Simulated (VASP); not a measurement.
# Yb (Pm-3m) in VASP: further runs

Yb is run at these levels: BLYP; tasks: single point.

Everything below comes from runs of VASP 6.6.1. Logs are shortened: lines on timing, memory, paths and dates and some standing lists are left out, and cuts for length are marked.

## (1) The cell of the first run

Symmetry: Pm-3m, No. 221, cubic system. The conventional cell has a = 3.497 Å, b = 3.497 Å, c = 3.497 Å, α = 90.00°, β = 90.00°, γ = 90.00°. Within 4.6 Å of Yb (site symmetry m-3m) lie 6 Yb at 3.50 Å.

This isn't the form of Yb at room conditions, which is fcc.

## (2) Single point, BLYP

INCAR

```
PREC     = Accurate       # precision mode
ENCUT    = 600            # plane-wave cutoff, eV
EDIFF    = 1E-6           # SCF threshold, eV
ISMEAR   = -1             # smearing method
SIGMA    = 0.1            # smearing width, eV
LREAL    = F              # projectors in reciprocal space
LASPH    = T              # aspherical terms in the spheres
NELM     = 200            # most SCF steps
ALGO     = Normal         # electronic algorithm
ISIF     = 2              # what is computed and relaxed
LWAVE    = F              # write WAVECAR
LCHARG   = T              # write CHGCAR
GGA      = B5             # functional
ALDAX    = 1.0          
AGGAX    = 1.0          
AGGAC    = 1.0          
ALDAC    = 0.0          
LELF     = T              # ELF
LVHAR    = T            
NBANDS   = 18             # bands
GGA_COMPAT= F            
LMAXMIX  = 6              # l up to which the mixer works
```

KPOINTS

```
Automatic mesh
0
Gamma
  9 9 9
```

POSCAR

```
Yb
1.0
    3.4969872970      0.0000000000      0.0000000000
    0.0000000000      3.4969872970      0.0000000000
    0.0000000000      0.0000000000      3.4969872970
Yb
1
Direct
    0.0000000000      0.0000000000      0.0000000000
```

Potentials or basis: VASP PAW PBE potentials, release 64 (Yb).

Command:

```
cat potpaw_PBE.64/Yb/POTCAR > POTCAR
mpirun -np 1 vasp_std > vasp.out
```

OUTCAR:

```text
PREC = Accurate
   ENCUT = 600
   EDIFF = 1E-6
   ISMEAR = -1
   LREAL = F
   LASPH = T
   NELM = 200
   ISIF = 2
   GGA = B5

 ion  position               nearest neighbor table
   1  0.000  0.000  0.000-

  LATTYP: Found a simple cubic cell.
 ALAT       =     3.4969872970

  Lattice vectors:

 A1 = (   3.4969872970,   0.0000000000,   0.0000000000)
 A2 = (   0.0000000000,   3.4969872970,   0.0000000000)
 A3 = (   0.0000000000,   0.0000000000,   3.4969872970)

Analysis of symmetry for initial positions (statically):
=====================================================================
 Subroutine PRICEL returns:
 Original cell was already a primitive cell.

 Routine SETGRP: Setting up the symmetry group for a
 simple cubic supercell.

 Subroutine GETGRP returns: Found 48 space group operations
 (whereof 48 operations were pure point group operations)
 out of a pool of 48 trial point group operations.

The static configuration has the point symmetry O_h .

Analysis of symmetry for dynamics (positions and initial velocities):
=====================================================================
 Subroutine PRICEL returns:
 Original cell was already a primitive cell.

 Routine SETGRP: Setting up the symmetry group for a
 simple cubic supercell.

 Subroutine GETGRP returns: Found 48 space group operations
 (whereof 48 operations were pure point group operations)
 out of a pool of 48 trial point group operations.

The dynamic configuration has the point symmetry O_h .

 Subroutine INISYM returns: Found 48 space group operations
 (whereof 48 operations are pure point group operations),
 and found     1 'primitive' translations

----------------------------------------------------------------------------------------

                                     Primitive cell

  volume of cell :      42.7644

  direct lattice vectors                    reciprocal lattice vectors
     3.496987297  0.000000000  0.000000000     0.285960433  0.000000000  0.000000000
     0.000000000  3.496987297  0.000000000     0.000000000  0.285960433  0.000000000
     0.000000000  0.000000000  3.496987297     0.000000000  0.000000000  0.285960433

  length of vectors
     3.496987297  3.496987297  3.496987297     0.285960433  0.285960433  0.285960433

  position of ions in fractional coordinates (direct lattice)
     0.000000000  0.000000000  0.000000000

  ion indices of the primitive-cell ions
   primitive index   ion index
                 1           1
[... 68 lines left out ...]
   LSORBIT =      F    spin-orbit coupling
   LASPH  =      T    aspherical Exc in radial PAW
   ENCUT  =  600.0 eV  44.10 Ry    6.64 a.u.   6.98  6.98  6.98*2*pi/ulx,y,z
   NELM   =    200;   NELMIN=  2; NELMDL= -5     # of ELM steps
   EDIFF  = 0.1E-05   stopping-criterion for ELM
   LREAL  =      F    real-space projection
   EDIFFG = 0.1E-04   stopping-criterion for IOM
   NSW    =      0    number of steps for IOM
   IBRION =     -1    ionic relax: 0-MD 1-quasi-New 2-CG
   NFREE  =      0    steps in history (QN), initial steepest desc. (CG)
   ISIF   =      2    stress and relaxation
   ISYM   =      2    0-nonsym 1-usesym 2-fastsym
   POTIM  = 0.5000    time-step for ionic-motion
   TEBEG  =    0.0;   TEEND  =   0.0 temperature during run
   PSTRESS=    0.0 pullay stress
   NELECT =      24.0000    total number of electrons
   NUPDOWN=      -1.0000    fix difference up-down
   EMIN   =  10.00;   EMAX   =-10.00  energy-range for DOS
   EFERMI =   0.00;   METHOD = LEGACY
   ISMEAR =    -1;   SIGMA  =   0.10  broadening in eV -4-tet -1-fermi 0-gaus
   EFERMI_NEDOS =   21; number of points for ismear=-14 and -15
   IALGO  =     38    algorithm
   IMIX   =      4    mixing-type and parameters
     AMIX     =   0.40;   BMIX     =  1.00
     AMIX_MAG =   1.60;   BMIX_MAG =  1.00
  volume/ion in A,a.u.               =      42.76       288.59
  Fermi-wavevector in a.u.,A,eV,Ry     =   1.350365  2.551820 24.810030  1.823486
  Thomas-Fermi vector in A             =   2.477876
   LORBIT       =      0    0 simple, 1 ext, 2 COOP (PROOUT), +10 PAW based schemes
   GGA     = B5    functional components
   LHFCALC =     F    Hartree Fock is set to
   AEXX    =    0.0000 exact exchange contribution
   IVDW    =     0    specifies the selected vdW correction
   LEPSILON=     F    determine dielectric tensor
   LRPA    =     F    only Hartree local field effects (RPA)
 non-spin polarized calculation
  energy-cutoff  :      600.00
  volume of cell :       42.76
 maximum number of plane-waves:      1439
 NGX is ok and might be reduce to    28

 number of electron      24.0000006 magnetization

 Free energy of the ion-electron system (eV)
  ---------------------------------------------------
  ext. energy  EPLUGINS =         0.00000000
  ---------------------------------------------------
  free energy    TOTEN  =        -2.32388267 eV

  energy without entropy =       -2.23131604  energy(sigma->0) =       -2.27759936

 E-fermi :   1.3746     XC(G=0):  -8.2145

 val. band max:        1.3522366157   @ k =   0.4444   0.2222   0.0000
 cond. band min:       1.3924418276   @ k =   0.4444   0.3333   0.3333
 fundamental gap:      0.0402052119
 Fermi energy:         1.3746307136

 k-point     1 :       0.0000    0.0000    0.0000
  band No.  band energies     occupation
      1     -50.4050      2.00000
      2     -22.8392      2.00000
      3     -22.8392      2.00000
      4     -22.8392      2.00000
      5      -3.1839      2.00000
      6       0.8256      1.99178
[... 481 lines left out ...]
      5       0.6663      1.99832
      6       0.7780      1.99488
[... 10 lines left out ...]
     17       5.7171      0.00000
     18       8.8936      0.00000

 [... further k-points ...]

------------------------ aborting loop because EDIFF is reached ----------------------------------------

  FORCE on cell =-STRESS in cart. coord.  units (eV):
  Direction    XX          YY          ZZ          XY          YZ          ZX
  --------------------------------------------------------------------------------------
  -------------------------------------------------------------------------------------
  Total       -0.2708196     -0.2708196     -0.2708196     -0.0000000     -0.0000000      0.0000000
  in kB      -10.1463174    -10.1463174    -10.1463174     -0.0000000     -0.0000000      0.0000000
  external PRESSURE =     -10.1463174 kB  Pullay stress =       0.0000000 kB

 VOLUME and BASIS-vectors are now :
 -----------------------------------------------------------------------------
  energy-cutoff  :      600.00
  volume of cell :       42.76
      direct lattice vectors                 reciprocal lattice vectors
     3.496987297  0.000000000  0.000000000     0.285960433  0.000000000  0.000000000
     0.000000000  3.496987297  0.000000000     0.000000000  0.285960433  0.000000000
     0.000000000  0.000000000  3.496987297     0.000000000  0.000000000  0.285960433

 POSITION                                       TOTAL-FORCE (eV/Angst)
 -----------------------------------------------------------------------------------
      0.00000      0.00000      0.00000         0.000000      0.000000      0.000000
 -----------------------------------------------------------------------------------
    total drift:                               -0.000000     -0.000000     -0.000000

  FREE ENERGIE OF THE ION-ELECTRON SYSTEM (eV)
  ---------------------------------------------------
  free  energy   TOTEN  =        -2.3238826732 eV

  energy  without entropy=       -2.2313160446  energy(sigma->0) =       -2.27759936
```

stdout:

```text
POSCAR found type information on POSCAR Yb
 POSCAR found :  1 types and       1 ions
 scaLAPACK will be used
 -----------------------------------------------------------------------------
|                                                                             |
|                                                                             |
|     You enforced a specific xc type in the INCAR file but a different       |
|     I HOPE YOU KNOW WHAT YOU ARE DOING!                                     |
|                                                                             |
 -----------------------------------------------------------------------------

 LDA part: xc-table for (Slater(with rela. corr.)+VWN5), standard interpolation
 POSCAR, INCAR and KPOINTS ok, starting setup
 FFT: planning ... GRIDC
 FFT: planning ... GRID_SOFT
 FFT: planning ... GRID
 WAVECAR not read
 entering main loop
```

Run time: 90 s. Hardware: 1 thread of Intel Xeon 8481C, shared host; peak memory 0.19 GiB.

What came out:

```
Free energy            : -2.3239 eV
Pressure               : -1.0 GPa
Band gap on the k mesh : zero (bands 12 and 13 overlap by 0.44 eV)
```

Caveat: the PAW data sets were made with another functional, which shifts forces and pressure a little; spin-orbit coupling is left out, which moves the levels of the heavy elements. Spin polarisation is off, so any magnetic state and its effect on volume and gap are missing.

(Continued in part 2 of 2.)

The gap in the log of VASP goes by the Fermi energy; the results here count the filled bands.